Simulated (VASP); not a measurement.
Here is a VASP 6.6.1 calculation.

Contents of INCAR:

```
  ALGO = Normal
  EDIFF = 1E-6
  ENCUT = 600
  GGA = PE
  GGA_COMPAT = F
  ISIF = 2
  ISMEAR = -1
  LASPH = T
  LCHARG = T
  LELF = T
  LREAL = F
  LVHAR = T
  LWAVE = F
  NBANDS = 11
  NELM = 120
  PREC = Accurate
  SIGMA = 0.1
```

File KPOINTS:

```
k-points
0
Gamma
  5 5 5
```

File POSCAR:

```
Ni
1.0
    0.0000000000      1.7572466680      1.7572466680
    1.7572466680      0.0000000000      1.7572466680
    1.7572466680      1.7572466680      0.0000000000
Ni
1
Direct
    0.0000000000      0.0000000000      0.0000000000
```

Potentials or basis: VASP PAW PBE potentials, release 64 (Ni).

Launch:

```bash
$ cat potpaw_PBE.64/Ni/POTCAR > POTCAR
$ mpirun -np 1 vasp_std > vasp.out
```

Estimate the band gap on the k mesh.

zero (band 5 reaches 9.30 eV, above the bottom of band 6 at 8.52 eV).

Predict the pressure.

2.4 GPa.

Caveat: the k points lie up to 0.62 Å⁻¹ apart; the run has no spin polarisation. Spin polarisation is off, so any magnetic state and its effect on volume and gap are missing.

The PBE single point behind this took 4.9 s of wall time on one MPI rank of Intel Xeon Platinum 8259CL (Skylake/Cascade Lake). The host was shared with other jobs.
